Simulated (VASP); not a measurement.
# Ca (P6_3/mmc) in VASP: relaxation of cell and atoms with PBEsol

Aim: the relaxation of cell and atoms of Ca with PBEsol.

Everything below comes from runs of VASP 6.6.1. Logs are shortened: lines on timing, memory, paths and dates and some standing lists are left out, and cuts for length are marked.

### 1 The cell of the first run

It takes space group P6_3/mmc (No. 194, hexagonal). The conventional cell has a = 3.847 Å, b = 3.847 Å, c = 6.344 Å, α = 90.00°, β = 90.00°, γ = 120.00°. Ca (site symmetry -6m2) has 12 Ca at 3.85 to 3.87 Å within 5.1 Å.

This isn't the form of Ca at room conditions, which is fcc.

### 2 Relaxation of cell and atoms, PBEsol

INCAR

```
SYSTEM = Ca
  ALGO = Fast
  EDIFF = 1E-7
  EDIFFG = -0.01
  ENCUT = 600
  GGA = PS
  IBRION = 2
  ISIF = 3
  ISMEAR = 0
  LASPH = .True.
  LCHARG = .False.
  LREAL = .False.
  LWAVE = .False.
  NELM = 100
  NSW = 80
  PREC = Accurate
  SIGMA = 0.1
```

KPOINTS

```
k-points
0
Gamma
  12 12 8
  0 0 0
```

POSCAR

```
Ca
1.0
    3.8470254502      0.0000000000      0.0000000000
   -1.9235127251      3.3316217689      0.0000000000
    0.0000000000      0.0000000000      6.3438924666
Ca
2
Direct
    0.3333333333      0.6666666667      0.2500000000
    0.6666666667      0.3333333333      0.7500000000
```

Potentials or basis: VASP PAW PBE potentials, release 64 (Ca_sv).

The run is started by

```bash
> cat potpaw_PBE.64/Ca_sv/POTCAR > POTCAR
> mpirun -np 1 vasp_std > vasp.out
```

OUTCAR:

```text
SYSTEM = Ca
   EDIFF = 1E-7
   EDIFFG = -0.01
   ENCUT = 600
   GGA = PS
   IBRION = 2
   ISIF = 3
   ISMEAR = 0
   LASPH = .True.
   LREAL = .False.
   NELM = 100
   NSW = 80
   PREC = Accurate

 ion  position               nearest neighbor table
   1  0.333  0.667  0.250-
   2  0.667  0.333  0.750-

  LATTYP: Found a hexagonal cell.
 ALAT       =     3.8470254502
 C/A-ratio  =     1.6490383411

  Lattice vectors:

 A1 = (   3.8470254502,   0.0000000000,   0.0000000000)
 A2 = (  -1.9235127251,   3.3316217689,   0.0000000000)
 A3 = (   0.0000000000,   0.0000000000,   6.3438924666)

Analysis of symmetry for initial positions (statically):
=====================================================================
 Subroutine PRICEL returns:
 Original cell was already a primitive cell.

 Routine SETGRP: Setting up the symmetry group for a
 hexagonal supercell.

 Subroutine GETGRP returns: Found 24 space group operations
 (whereof 12 operations were pure point group operations)
 out of a pool of 24 trial point group operations.

The static configuration has the point symmetry D_3d.
 The point group associated with its full space group is D_6h.

Analysis of symmetry for dynamics (positions and initial velocities):
=====================================================================
 Subroutine PRICEL returns:
 Original cell was already a primitive cell.

 Routine SETGRP: Setting up the symmetry group for a
 hexagonal supercell.

 Subroutine GETGRP returns: Found 24 space group operations
 (whereof 12 operations were pure point group operations)
 out of a pool of 24 trial point group operations.

The dynamic configuration has the point symmetry D_3d.
 The point group associated with its full space group is D_6h.

 Subroutine INISYM returns: Found 24 space group operations
 (whereof 12 operations are pure point group operations),
 and found     1 'primitive' translations

----------------------------------------------------------------------------------------

                                     Primitive cell

  volume of cell :      81.3086

  direct lattice vectors                    reciprocal lattice vectors
     3.847025450  0.000000000  0.000000000     0.259941093  0.150077060  0.000000000
    -1.923512725  3.331621769  0.000000000     0.000000000  0.300154120  0.000000000
     0.000000000  0.000000000  6.343892467     0.000000000  0.000000000  0.157631928

  length of vectors
     3.847025450  3.847025450  6.343892467     0.300154120  0.300154120  0.157631928

  position of ions in fractional coordinates (direct lattice)
     0.333333333  0.666666667  0.250000000
     0.666666667  0.333333333  0.750000000

  ion indices of the primitive-cell ions
   primitive index   ion index
                 1           1
                 2           2

----------------------------------------------------------------------------------------

 KPOINTS: k-points

Automatic generation of k-mesh.
 Grid dimensions read from file:
 generate k-points for:   12   12    8

 Generating k-lattice:

  Cartesian coordinates                     Fractional coordinates (reciprocal lattice)
     0.021661758  0.012506422  0.000000000     0.083333333  0.000000000  0.000000000
     0.000000000  0.025012843  0.000000000     0.000000000  0.083333333  0.000000000
     0.000000000  0.000000000  0.019703991     0.000000000  0.000000000  0.125000000

  Length of vectors
     0.025012843  0.025012843  0.019703991

  Shift w.r.t. Gamma in fractional coordinates (k-lattice)
     0.000000000  0.000000000  0.000000000

 Subroutine IBZKPT returns following result:
 ===========================================

[... 61 lines left out ...]
   EFERMI =   0.00;   METHOD = LEGACY
   ISMEAR =     0;   SIGMA  =   0.10  broadening in eV -4-tet -1-fermi 0-gaus
   EFERMI_NEDOS =   21; number of points for ismear=-14 and -15
   IALGO  =     68    algorithm
   IMIX   =      4    mixing-type and parameters
     AMIX     =   0.40;   BMIX     =  1.00
     AMIX_MAG =   1.60;   BMIX_MAG =  1.00
  volume/ion in A,a.u.               =      40.65       274.35
  Fermi-wavevector in a.u.,A,eV,Ry     =   1.025745  1.938377 14.315401  1.052152
  Thomas-Fermi vector in A             =   2.159601
   LORBIT       =      0    0 simple, 1 ext, 2 COOP (PROOUT), +10 PAW based schemes
   GGA     = PS    functional components
   LHFCALC =     F    Hartree Fock is set to
   AEXX    =    0.0000 exact exchange contribution
   IVDW    =     0    specifies the selected vdW correction
   LEPSILON=     F    determine dielectric tensor
   LRPA    =     F    only Hartree local field effects (RPA)
 conjugate gradient relaxation of ions
 non-spin polarized calculation
 RMM-DIIS sequential band-by-band and
 Gauss-broadening in eV      SIGMA  =   0.10
  energy-cutoff  :      600.00
  volume of cell :       81.31
 maximum number of plane-waves:      2755
 NGX is ok and might be reduce to    32
   NGX = 15   NGY = 15   NGZ = 25

--------------------------------------- Ionic step        1  -------------------------------------------

 number of electron      19.9999999 magnetization

 Free energy of the ion-electron system (eV)
  ---------------------------------------------------
  ext. energy  EPLUGINS =         0.00000000
  ---------------------------------------------------
  free energy    TOTEN  =        -4.26611633 eV

  energy without entropy =       -4.25661257  energy(sigma->0) =       -4.26136445

------------------------ aborting loop because EDIFF is reached ----------------------------------------

  FORCE on cell =-STRESS in cart. coord.  units (eV):
  Direction    XX          YY          ZZ          XY          YZ          ZX
  --------------------------------------------------------------------------------------
  -------------------------------------------------------------------------------------
  Total        0.0474085      0.0474085      0.0166435      0.0000000     -0.0000000      0.0000000
  in kB        0.9341799      0.9341799      0.3279589      0.0000000     -0.0000000      0.0000000
  external PRESSURE =       0.7321062 kB  Pullay stress =       0.0000000 kB

 VOLUME and BASIS-vectors are now :
 -----------------------------------------------------------------------------
  energy-cutoff  :      600.00
  volume of cell :       81.31
      direct lattice vectors                 reciprocal lattice vectors
     3.847025450  0.000000000  0.000000000     0.259941093  0.150077060  0.000000000
    -1.923512725  3.331621769  0.000000000     0.000000000  0.300154120  0.000000000
     0.000000000  0.000000000  6.343892467     0.000000000  0.000000000  0.157631928

 POSITION                                       TOTAL-FORCE (eV/Angst)
 -----------------------------------------------------------------------------------
     -0.00000      2.22108      1.58597         0.000000      0.000000      0.000000
      1.92351      1.11054      4.75792        -0.000000      0.000000     -0.000000
 -----------------------------------------------------------------------------------
    total drift:                               -0.000000      0.000000     -0.000000

  FREE ENERGIE OF THE ION-ELECTRON SYSTEM (eV)
  ---------------------------------------------------
  free  energy   TOTEN  =        -4.2661163322 eV

  energy  without entropy=       -4.2566125695  energy(sigma->0) =       -4.26136445

--------------------------------------- Ionic step        2  -------------------------------------------

 number of electron      19.9999999 magnetization

 Free energy of the ion-electron system (eV)
  ---------------------------------------------------
  ext. energy  EPLUGINS =         0.00000000
  ---------------------------------------------------
  free energy    TOTEN  =        -4.26619511 eV

  energy without entropy =       -4.25668762  energy(sigma->0) =       -4.26144136

 E-fermi :   2.0900     XC(G=0):  -7.9204

 val. band max:        2.0886740923   @ k =   0.2500   0.0833   0.0000
 cond. band min:       2.1442323623   @ k =   0.0000   0.0000   0.1250
 fundamental gap:      0.0555582700
 Fermi energy:         2.0899593333

 k-point     1 :       0.0000    0.0000    0.0000
  band No.  band energies     occupation
      1     -39.7218      2.00000
      2     -39.7060      2.00000
      3     -20.8615      2.00000
      4     -20.7329      2.00000
      5     -20.7329      2.00000
      6     -20.7120      2.00000
      7     -20.7120      2.00000
      8     -20.7050      2.00000
      9      -2.0706      2.00000
     10       0.9719      2.00000
     11       1.8609      1.99880
     12       4.3478      0.00000
     13       4.3943      0.00000
     14       4.3945      0.00000
[... 377 lines left out ...]
      1     -39.7096      2.00000
      2     -39.7012      2.00000
      3     -20.8348      2.00000
      4     -20.8114      2.00000
      5     -20.8015      2.00000
      6     -20.7597      2.00000
      7     -20.7303      2.00000
      8     -20.7266      2.00000
      9      -0.3992      2.00000
     10       1.7392      2.00000
     11       2.4236      0.00000
     12       2.6878      0.00000
     13       3.8461      0.00000
     14       3.8575      0.00000

 [... further k-points ...]

------------------------ aborting loop because EDIFF is reached ----------------------------------------

  FORCE on cell =-STRESS in cart. coord.  units (eV):
  Direction    XX          YY          ZZ          XY          YZ          ZX
  --------------------------------------------------------------------------------------
  -------------------------------------------------------------------------------------
  Total        0.0190239      0.0190239     -0.0001820      0.0000000     -0.0000000      0.0000000
  in kB        0.3738577      0.3738577     -0.0035770      0.0000000     -0.0000000      0.0000000
  external PRESSURE =       0.2480461 kB  Pullay stress =       0.0000000 kB

 VOLUME and BASIS-vectors are now :
 -----------------------------------------------------------------------------
  energy-cutoff  :      600.00
  volume of cell :       81.53
      direct lattice vectors                 reciprocal lattice vectors
     3.851424742  0.000000000  0.000000000     0.259644175  0.149905634  0.000000000
    -1.925712371  3.335431667  0.000000000     0.000000000  0.299811269  0.000000000
     0.000000000 -0.000000000  6.346439311     0.000000000 -0.000000000  0.157568670

 POSITION                                       TOTAL-FORCE (eV/Angst)
 -----------------------------------------------------------------------------------
     -0.00000      2.22362      1.58661        -0.000000     -0.000000     -0.000000
      1.92571      1.11181      4.75983         0.000000      0.000000      0.000000
 -----------------------------------------------------------------------------------
    total drift:                               -0.000000      0.000000     -0.000000

  FREE ENERGIE OF THE ION-ELECTRON SYSTEM (eV)
  ---------------------------------------------------
  free  energy   TOTEN  =        -4.2661951099 eV

  energy  without entropy=       -4.2566876194  energy(sigma->0) =       -4.26144136

 reached required accuracy - stopping structural energy minimisation
```

It took 5 min on 1 thread of Intel Xeon 6975P-C (Granite Rapids), shared host; peak memory 0.31 GiB.

Results:

| Item | Value |
| --- | --- |
| Free energy | -4.2662 eV |
| Relaxed volume | 40.76 Å³/atom |
| Relaxed cell | a = 3.851 Å, b = 3.851 Å, c = 6.346 Å, α = 90.00°, β = 90.00°, γ = 120.00° |
| Space group after relaxing (to 0.1 Å) | P6_3/mmc (No. 194) |
| Energy gained by relaxing | 0.0 meV/atom |
| Ionic steps | 2 |
| Pressure after relaxing | 0.0 GPa |
| Band gap on the k mesh | zero (bands 10 and 11 overlap by 0.46 eV) |

Final structure:
```yaml
crystal:
  lattice:
    - [3.85142, 0.00000, 0.00000]
    - [-1.92571, 3.33543, 0.00000]
    - [0.00000, 0.00000, 6.34644]
  atoms:
    - { symbol: Ca, position: [0.33333, 0.66667, 0.25000] }
    - { symbol: Ca, position: [0.66667, 0.33333, 0.75000] }
```

Levels at points of the mesh, in eV from the Fermi level:
| k point | band 8 | band 9 | band 10 | band 11 | band 12 | band 13 |
| --- | --- | --- | --- | --- | --- | --- |
| (0.00, 0.00, 0.00) | -22.79 | -4.16 | -1.12 | -0.23 | 2.26 | 2.30 |
| (0.50, 0.00, 0.00) | -22.83 | -1.15 | -0.71 | 0.16 | 0.33 | 1.36 |
| (0.00, 0.00, 0.50) | -22.81 | -3.13 | -3.13 | 1.35 | 1.35 | 2.30 |
| (0.50, 0.00, 0.50) | -22.84 | -0.74 | -0.74 | 0.11 | 0.11 | 1.43 |

Caveat: the PAW data sets were made with another functional, which shifts forces and pressure a little.

The gap in the log of VASP goes by the Fermi energy; the results here count the filled bands.